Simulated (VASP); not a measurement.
# GaAs (P1) in VASP: single point with PBEsol

Aim: the single point of GaAs with PBEsol.

All numbers are computed with VASP 6.6.1; they aren't measurements. Logs are shortened: lines on timing, memory, paths and dates and some standing lists are left out, and cuts for length are marked.

**1. The cell of the first run**

The typed cell holds 16 atoms: a = 8.028 Å, b = 8.028 Å, c = 8.028 Å, α = 60.00°, β = 60.00°, γ = 60.00°.

**2. Single point, PBEsol**

INCAR

```
PREC = Accurate ; ENCUT = 520
EDIFF = 1E-6 ; ISMEAR = -1
SIGMA = 0.146 ; LREAL = Auto
LASPH = T ; NELM = 60
ALGO = Normal ; ISIF = 2
LWAVE = F ; LCHARG = F
GGA = PS ; NBANDS = 86
```

KPOINTS

```
Automatic mesh
0
Gamma
  2 2 2
```

POSCAR

```
GaAs
1.0
    0.0000000000      5.6767170000      5.6767170000
    5.6767170000      0.0000000000      5.6767170000
    5.6767170000      5.6767170000      0.0000000000
Ga As
8 8
Direct
    0.0066495300     -0.0088189177     -0.0027937803
    0.0192675626     -0.0048407381      0.4917152819
   -0.0110317284      0.5124782511      0.0003864910
    0.0117789032      0.4954478971      0.4982868619
    0.4995842668      0.0023234380     -0.0159497999
    0.4968895754      0.0104601832      0.4977789980
    0.4907250969      0.5090895847      0.0039749207
    0.5023724980      0.5119253787      0.4985664249
    0.1318570223      0.1096912177      0.1334556576
    0.1327414243      0.1240714483      0.6273287007
    0.1174831333      0.6274978126      0.1232664056
    0.1104418276      0.6246494232      0.6390746623
    0.6192629472      0.1366084482      0.1295327035
    0.6317121322      0.1191119797      0.6316175353
    0.6172659303      0.6136819926      0.1344201235
    0.6304600000      0.6293005270      0.6108046253
```

Potentials or basis: VASP PAW PBE potentials, release 64 (Ga_d, As).

Started as:

```sh
$ cat potpaw_PBE.64/Ga_d/POTCAR potpaw_PBE.64/As/POTCAR > POTCAR
$ mpirun -np 1 vasp_std > vasp.out
```

OUTCAR:

```text
PREC = Accurate
   ENCUT = 520
   EDIFF = 1E-6
   ISMEAR = -1
   LREAL = Auto
   LASPH = T
   NELM = 60
   ISIF = 2
   GGA = PS

 ion  position               nearest neighbor table
   1  0.007  0.991  0.997-  11 2.39  10 2.43   9 2.49  13 2.54
   2  0.019  0.995  0.492-   9 2.35  12 2.44  10 2.48  14 2.54
   3  0.989  0.512  0.000-  12 2.37  11 2.40  15 2.44   9 2.64
   4  0.012  0.495  0.498-  12 2.42  10 2.43  11 2.46  16 2.50
   5  0.500  0.002  0.984-  14 2.31   9 2.42  15 2.55  13 2.62
   6  0.497  0.010  0.498-  10 2.39  13 2.41  14 2.48  16 2.50
[... 8 lines left out ...]
  15  0.617  0.614  0.134-   7 2.37   8 2.39   3 2.44   5 2.55
  16  0.630  0.629  0.611-   8 2.35   6 2.50   4 2.50   7 2.58

  LATTYP: Found a face centered cubic cell.
 ALAT       =    11.3534340000

  Lattice vectors:

 A1 = (   0.0000000000,   5.6767170000,   5.6767170000)
 A2 = (   5.6767170000,   0.0000000000,   5.6767170000)
 A3 = (   5.6767170000,   5.6767170000,   0.0000000000)

Analysis of symmetry for initial positions (statically):
=====================================================================
 Subroutine PRICEL returns:
 Original cell was already a primitive cell.

 Routine SETGRP: Setting up the symmetry group for a
 face centered cubic supercell.

 Subroutine GETGRP returns: Found  1 space group operations
 (whereof  1 operations were pure point group operations)
 out of a pool of 48 trial point group operations.

The static configuration has the point symmetry C_1 .

Analysis of symmetry for dynamics (positions and initial velocities):
=====================================================================
 Subroutine PRICEL returns:
 Original cell was already a primitive cell.

 Routine SETGRP: Setting up the symmetry group for a
 face centered cubic supercell.

 Subroutine GETGRP returns: Found  1 space group operations
 (whereof  1 operations were pure point group operations)
 out of a pool of 48 trial point group operations.

The dynamic configuration has the point symmetry C_1 .

 Subroutine INISYM returns: Found  1 space group operations
 (whereof  1 operations are pure point group operations),
 and found     1 'primitive' translations

----------------------------------------------------------------------------------------

                                     Primitive cell

  volume of cell :     365.8657

[... 103 lines left out ...]
   IBRION =     -1    ionic relax: 0-MD 1-quasi-New 2-CG
   NFREE  =      0    steps in history (QN), initial steepest desc. (CG)
   ISIF   =      2    stress and relaxation
   ISYM   =      2    0-nonsym 1-usesym 2-fastsym
   POTIM  = 0.5000    time-step for ionic-motion
   TEBEG  =    0.0;   TEEND  =   0.0 temperature during run
   PSTRESS=    0.0 pullay stress
   NELECT =     144.0000    total number of electrons
   NUPDOWN=      -1.0000    fix difference up-down
   EMIN   =  10.00;   EMAX   =-10.00  energy-range for DOS
   EFERMI =   0.00;   METHOD = LEGACY
   ISMEAR =    -1;   SIGMA  =   0.15  broadening in eV -4-tet -1-fermi 0-gaus
   EFERMI_NEDOS =   21; number of points for ismear=-14 and -15
   IALGO  =     38    algorithm
   IMIX   =      4    mixing-type and parameters
     AMIX     =   0.40;   BMIX     =  1.00
     AMIX_MAG =   1.60;   BMIX_MAG =  1.00
  volume/ion in A,a.u.               =      22.87       154.31
  Fermi-wavevector in a.u.,A,eV,Ry     =   1.199744  2.267187 19.584016  1.439385
  Thomas-Fermi vector in A             =   2.335598
   LORBIT       =      0    0 simple, 1 ext, 2 COOP (PROOUT), +10 PAW based schemes
   GGA     = PS    functional components
   LHFCALC =     F    Hartree Fock is set to
   AEXX    =    0.0000 exact exchange contribution
   IVDW    =     0    specifies the selected vdW correction
   LEPSILON=     F    determine dielectric tensor
   LRPA    =     F    only Hartree local field effects (RPA)
 non-spin polarized calculation
  energy-cutoff  :      520.00
  volume of cell :      365.87
 maximum number of plane-waves:      9864
 NGX is ok and might be reduce to    60
   NGX = 29   NGY = 29   NGZ = 29

 number of electron     144.0000016 magnetization

 Free energy of the ion-electron system (eV)
  ---------------------------------------------------
  ext. energy  EPLUGINS =         0.00000000
  ---------------------------------------------------
  free energy    TOTEN  =       -70.58591211 eV

  energy without entropy =      -70.48182980  energy(sigma->0) =      -70.53387096

 E-fermi :   4.0406     XC(G=0):  -9.6974

 val. band max:        3.9219300466   @ k =   0.0000   0.0000   0.0000
 cond. band min:       4.0602333626   @ k =   0.0000   0.0000   0.0000
 fundamental gap:      0.1383033160
 Fermi energy:         4.0406412401

 k-point     1 :       0.0000    0.0000    0.0000
  band No.  band energies     occupation
      1     -11.2676      2.00000
      2     -11.2551      2.00000
      3     -11.2270      2.00000
      4     -11.2122      2.00000
      5     -11.1898      2.00000
      6     -11.1651      2.00000
[... 685 lines left out ...]
     83       8.3554      0.00000
     84       8.3861      0.00000
 [bands above 84 left out]

------------------------ aborting loop because EDIFF is reached ----------------------------------------

  FORCE on cell =-STRESS in cart. coord.  units (eV):
  Direction    XX          YY          ZZ          XY          YZ          ZX
  --------------------------------------------------------------------------------------
  -------------------------------------------------------------------------------------
  Total        1.7301737      1.6371190      1.8982555      3.0247181     -0.8330772     -1.1212166
  in kB        7.5766732      7.1691736      8.3127270     13.2456649     -3.6481619     -4.9099646
  external PRESSURE =       7.6861912 kB  Pullay stress =       0.0000000 kB

 VOLUME and BASIS-vectors are now :
 -----------------------------------------------------------------------------
  energy-cutoff  :      520.00
  volume of cell :      365.87
      direct lattice vectors                 reciprocal lattice vectors
     0.000000000  5.676717000  5.676717000    -0.088079078  0.088079078  0.088079078
     5.676717000  0.000000000  5.676717000     0.088079078 -0.088079078  0.088079078
     5.676717000  5.676717000  0.000000000     0.088079078  0.088079078 -0.088079078

 POSITION                                       TOTAL-FORCE (eV/Angst)
 -----------------------------------------------------------------------------------
     11.28751      5.69860      5.66440         1.066483     -0.274361      0.011848
      8.44057      2.90071      5.75861         0.784843      0.157602     -0.674927
      2.91139      5.61629      8.52329        -0.416680      0.613791     -0.991173
      5.64115      2.89550      2.87938         0.244601     -0.489637     -0.283637
      5.59936      8.42217      2.84919         0.861564      1.431211     -0.396885
      2.88513      5.64645      2.88008        -0.350291      0.630455      0.183745
[... 8 lines left out ...]
      4.24676      4.26711      6.98774         0.449587     -0.278890      0.953921
      7.03973      7.04631      7.15130         0.926018      0.788860      0.286113
 -----------------------------------------------------------------------------------
    total drift:                               -0.008239      0.005268      0.007314

  FREE ENERGIE OF THE ION-ELECTRON SYSTEM (eV)
  ---------------------------------------------------
  free  energy   TOTEN  =       -70.5859121132 eV

  energy  without entropy=      -70.4818297983  energy(sigma->0) =      -70.53387096
```

OSZICAR:

```text
N       E                     dE             d eps       ncg     rms          rms(c)
DAV:   1     0.153788414168E+04    0.15379E+04   -0.61420E+04  1534   0.237E+03
DAV:   2     0.276003424590E+03   -0.12619E+04   -0.12139E+04  1400   0.696E+02
DAV:   3    -0.423742459967E+02   -0.31838E+03   -0.29933E+03  1706   0.220E+02
DAV:   4    -0.705583896275E+02   -0.28184E+02   -0.27452E+02  1588   0.628E+01
DAV:   5    -0.723993999883E+02   -0.18410E+01   -0.18266E+01  1834   0.172E+01    0.863E+00
DAV:   6    -0.708440368292E+02    0.15554E+01   -0.29142E+00  1926   0.152E+01    0.479E+00
DAV:   7    -0.705879852461E+02    0.25605E+00   -0.15487E+00  1628   0.535E+00    0.155E+00
DAV:   8    -0.705803193767E+02    0.76659E-02   -0.29492E-01  1574   0.775E+00    0.388E-01
DAV:   9    -0.705844971661E+02   -0.41778E-02   -0.53424E-02  1584   0.259E+00    0.148E-01
DAV:  10    -0.705853450360E+02   -0.84787E-03   -0.15593E-02  1882   0.114E+00    0.783E-02
DAV:  11    -0.705856838672E+02   -0.33883E-03   -0.32603E-03  1488   0.805E-01    0.396E-02
DAV:  12    -0.705858956909E+02   -0.21182E-03   -0.10704E-03  1914   0.287E-01    0.188E-02
DAV:  13    -0.705859049446E+02   -0.92536E-05   -0.27257E-04  1616   0.189E-01    0.758E-03
DAV:  14    -0.705859095277E+02   -0.45831E-05   -0.61866E-05  1762   0.814E-02    0.419E-03
DAV:  15    -0.705859116766E+02   -0.21489E-05   -0.25194E-05  1640   0.424E-02    0.254E-03
DAV:  16    -0.705859121132E+02   -0.43659E-06   -0.39423E-06  1128   0.176E-02
   1 F= -.70585912E+02 E0= -.70533871E+02  d E =-.104082E+00
```

It took 12 min on 1 thread of Intel Xeon 8259CL, shared host; peak memory 0.56 GiB.

What came out:

```
Free energy            : -70.5859 eV
Pressure               : 0.8 GPa
Largest force          : 1.717 eV/Å
Band gap on the k mesh : 0.14 eV
```

Forces in eV/Å, atoms in the order of the input:
```
Ga   1.066 -0.274  0.012
Ga   0.785  0.158 -0.675
Ga  -0.417  0.614 -0.991
Ga   0.245 -0.490 -0.284
Ga   0.862  1.431 -0.397
Ga  -0.350  0.630  0.184
Ga  -0.926 -0.522 -0.007
Ga  -0.206 -0.056 -1.363
As  -0.051 -1.179  0.677
As  -0.065 -0.371 -0.301
As  -0.048  0.526 -0.030
As  -0.703  0.185  0.919
As  -1.015 -0.305 -0.085
As  -0.552 -0.857  1.100
As   0.450 -0.279  0.954
As   0.926  0.789  0.286
```

Caveat: the k points lie up to 0.48 Å⁻¹ apart; the atoms stand as in a frame of molecular dynamics; the PAW data sets were made with another functional, which shifts forces and pressure a little.
